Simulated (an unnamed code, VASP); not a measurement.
**BiSbP2 in VASP and in the unnamed code**

```
CELL_PARAMETERS angstrom
4.09131 0.00000 0.00000
-2.04565 3.54318 0.00000
0.00000 0.00000 7.84674
ATOMIC_POSITIONS crystal
Sb 0.00000 0.00000 0.50000
Bi 0.00000 0.00000 0.00000
P 0.00000 0.00000 0.25698
P 0.00000 0.00000 0.74302
```

Alike in both runs: task single point; functional PBE; k mesh 6 × 6 × 2; occupations gaussian, width 0.1 eV; no spin polarisation.

|  | VASP | unnamed code |
| --- | --- | --- |
| version | VASP 6.6.1 | unnamed code |
| potentials or method | VASP PAW PBE potentials, release 64 (Sb, Bi_d, P) | scalar-relativistic, plane waves, PAW |
| plane-wave cutoff (eV) | 520 | 420 |
| valence electrons in the cell | 30 | 40 |

|  | VASP | unnamed code | unnamed code less VASP |
| --- | --- | --- | --- |
| gap on the k mesh at the Fermi level (eV) | none | none | - |
| rms of the force components (eV/Å) | 1.308 | 1.016 | -0.2922 |

Atom by atom the forces differ by 0.292 eV/Å (rms over components). A gap of «none» marks a metal or a gap that the smearing closes. VASP's potentials hold 30 valence electrons a cell and the unnamed code's 40, so a difference there can come from the potentials and not from the codes.

The k mesh is coarse, so the values compare programs but aren't converged. Spin-orbit coupling is off throughout.

Run times:

|  | VASP | unnamed code |
| --- | --- | --- |
| wall time | not given | 1.4 s |
| run on | 1 core | 1 thread |
| processor | Intel Xeon 8259CL | Intel Xeon 6975P-C (Granite Rapids) |
| launch command | `mpirun -np 1 vasp_std > vasp.out` | `dft run input.yaml --threads 1 --pin off --max-ram 2048MiB --backend cpu --events-out ev --progress --plain --runs-dir out` |

Each time is that of a single run on a shared host, so it is rough. A time includes anything else that the run computed. The unnamed code was a development build. These times show the scale of the cost.
